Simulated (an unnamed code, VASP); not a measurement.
One calculation of In3GaP4, two programs

Contents of INCAR:

```
  ALGO = Normal
  EDIFF = 1E-6
  ENCUT = 520
  GGA = PE
  ISIF = 2
  ISMEAR = 0
  LASPH = True
  LCHARG = True
  LELF = True
  LREAL = False
  LVHAR = True
  LWAVE = False
  NBANDS = 46
  NELM = 80
  PREC = Accurate
  SIGMA = 0.1
```

File KPOINTS:

```
k-points
0
Gamma
  2 2 2
```

The input POSCAR:

```
In3GaP4
1.0
    5.8461725000      0.0000000000      0.0000000000
    0.0000000000      5.8461725000      0.0000000000
    0.0000000000      0.0000000000      5.8461725000
In Ga P
3 1 4
Direct
    0.5000000000      0.0000000000      0.5000000000
    0.5000000000      0.5000000000      0.0000000000
    0.0000000000      0.5000000000      0.5000000000
    0.0000000000      0.0000000000      0.0000000000
    0.2390280000      0.7609720000      0.7609720000
    0.2390280000      0.2390280000      0.2390280000
    0.7609720000      0.7609720000      0.2390280000
    0.7609720000      0.2390280000      0.7609720000
```

Input for the unnamed code:

```yaml
crystal:
  lattice:
    - [5.8461725, 0.0, 0.0]
    - [0.0, 5.8461725, 0.0]
    - [0.0, 0.0, 5.8461725]
  atoms:
    - { symbol: In, position: [0.5, 0.0, 0.5] }
    - { symbol: In, position: [0.5, 0.5, 0.0] }
    - { symbol: In, position: [0.0, 0.5, 0.5] }
    - { symbol: Ga, position: [0.0, 0.0, 0.0] }
    - { symbol: P, position: [0.239028, 0.760972, 0.760972] }
    - { symbol: P, position: [0.239028, 0.239028, 0.239028] }
    - { symbol: P, position: [0.760972, 0.760972, 0.239028] }
    - { symbol: P, position: [0.760972, 0.239028, 0.760972] }
basis:
  ecutwfc: 420
kpoints:
  mp_grid: { grid: [2, 2, 2] }
hamiltonian:
  xc: pbe
scf:
  occupations: { method: gaussian, width: 0.1 }
  lower_state_search: "off"
output:
  forces: true
  stress: true
  eigenvalues: true
```

Alike in both runs: task single point; functional PBE; k mesh 2 × 2 × 2; occupations gaussian, width 0.1 eV; no spin polarisation.

|  | VASP | unnamed code |
| --- | --- | --- |
| version | VASP 6.6.1 | unnamed code |
| potentials or method | VASP PAW PBE potentials, release 64 (In_d, Ga_d, P) | scalar-relativistic, plane waves, PAW |
| plane-wave cutoff (eV) | 520 | 420 |
| valence electrons in the cell | 72 | 72 |

The unnamed code gave:

```
gap on the k mesh at the Fermi level (eV) : 0.60
least direct gap on the mesh (eV)         : 0.60
pressure (GPa)                            : 0.1
rms of the force components (eV/Å)        : 0.004
```

Q: What did VASP give for the same quantities?

A: gap on the k mesh at the Fermi level (eV): 0.60; least direct gap on the mesh (eV): 0.60; pressure (GPa): 0.0; rms of the force components (eV/Å): 0.003.

Atom by atom the forces differ by 0.001 eV/Å (rms over components). The functional is the same, so the differences come from potentials, cutoffs and numerics.

The k mesh is coarse, so the values compare programs but aren't converged.

Time and hardware:

- unnamed code: 0.67 s of wall time on 4 threads of an Arm Neoverse V2, started by `dft run input.yaml --threads 4 --pin off --max-ram 8192MiB --backend cpu --events-out ev --progress --plain --runs-dir out`.

Each run was timed once on a shared host, so it is rough. A run may also have computed things that aren't shown. The unnamed code was a development build. These times show the scale of the cost.
